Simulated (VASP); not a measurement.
Write the native input for VASP 6.6.1 that does the following.

| Item | Value |
| --- | --- |
| Task | single point |
| Functional | LDA |
| Potentials or basis | VASP PAW LDA potentials, release 64 (Si, Ge_d) |
| Cutoff | 410 eV |
| k mesh | 12 × 12 × 1 |
| Occupations | gaussian, width 0.1 eV |
| Spin | no spin polarisation |
| Dipole correction | yes |
| Further INCAR settings | ALGO = Normal; EDIFF = 1e-06; NBANDS = 16; NELMDL = -8 |

The structure of SiGe lies in POSCAR:

```
SiGe
1.0
    3.7810000000      0.0000000000      0.0000000000
   -1.8905000000      3.2744420517      0.0000000000
    0.0000000000      0.0000000000     28.0000000000
Si Ge
1 1
Direct
    0.3333333333      0.6666666667      0.5101964286
    0.6666666667      0.3333333333      0.4898035714
```

The input as run:

INCAR

```
SYSTEM = SiGe
PREC = Accurate
ENCUT = 410
EDIFF = 1E-6
ISMEAR = 0
SIGMA = 0.1
LREAL = .FALSE.
LASPH = .TRUE.
NELM = 120
ALGO = Normal
ISIF = 2
LWAVE = .FALSE.
LCHARG = .FALSE.
LDIPOL = .TRUE.
IDIPOL = 3
DIPOL = 0.5 0.5 0.500
NBANDS = 16
GGA_COMPAT = .FALSE.
NELMDL = -8
```

KPOINTS

```
Automatic mesh
0
G
  12 12 1
  0 0 0
```

Potentials or basis: VASP PAW LDA potentials, release 64 (Si, Ge_d).

Command:

```sh
$ cat potpaw_LDA.64/Si/POTCAR potpaw_LDA.64/Ge_d/POTCAR > POTCAR
$ mpirun -np 1 vasp_std > vasp.out
```

It gave:

```json
{"Largest force": "0.122 eV/Å", "Band gap on the k mesh": "0.05 eV"}
```

Caveat: semilocal functionals underestimate gaps, and a narrow one can read as zero.

Wall time 2.4 min on 1 thread of Intel(R) Xeon(R) Processor (Emerald Rapids), with other jobs on the host, peak memory 0.33 GiB.
